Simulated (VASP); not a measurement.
A run of VASP 6.6.1 is set up as follows.

Contents of INCAR:

```
PREC     = Accurate       # precision mode
ENCUT    = 400            # plane-wave cutoff, eV
EDIFF    = 1E-6           # SCF threshold, eV
ISMEAR   = 0              # smearing method
SIGMA    = 0.05           # smearing width, eV
LREAL    = F              # projectors in reciprocal space
LASPH    = T              # aspherical terms in the spheres
NELM     = 120            # most SCF steps
ALGO     = Normal         # electronic algorithm
ISIF     = 2              # what is computed and relaxed
LWAVE    = F              # write WAVECAR
LCHARG   = F              # write CHGCAR
LDIPOL   = T            
IDIPOL   = 3            
DIPOL    = 0.5 0.5 0.377
GGA      = PE             # functional
IVDW     = 12             # dispersion correction
NBANDS   = 16             # bands
GGA_COMPAT= F            
NELMDL   = -8
```

Contents of KPOINTS:

```
Automatic mesh
0
Gamma
  9 9 1
```

POSCAR

```
AlAs
1.0
    4.0381638309      0.0000000000      0.0000000000
   -2.0190819154      3.4971524622      0.0000000000
    0.0000000000      0.0000000000     18.4172773539
Al As
2 2
Direct
    0.3333333333      0.6666666667      0.2699380649
    0.3333333333      1.6666666667      0.5097035927
    0.6666666667      0.3333333333      0.2443357894
    0.6666666667      1.3333333333      0.4832796904
```

Potentials or basis: VASP PAW PBE potentials, release 64 (Al, As).

The run is started by

```sh
$ cat potpaw_PBE.64/Al/POTCAR potpaw_PBE.64/As/POTCAR > POTCAR
$ mpirun -np 1 vasp_std > vasp.out
```

**Question.** Predict the largest force.

**Answer.** 0.009 eV/Å.

**Question.** Predict the band gap on the k mesh.

**Answer.** 0.85 eV (least direct gap 0.97 eV).

**Question.** Predict the dispersion energy per atom.

**Answer.** -0.173 eV.

Forces on the atoms (eV/Å):
```
Al   0.000  0.000  0.008
Al   0.000  0.000  0.009
As   0.000  0.000 -0.009
As   0.000  0.000 -0.009
```

Caveat: the cell differs from its parent crystal (layers slid over each other, then relaxed in part).

Time and hardware: the PBE+D3(BJ) single point behind this (4 atoms in its input) took 58 s on one MPI rank of Intel Xeon 8481C. The host was shared with other jobs.
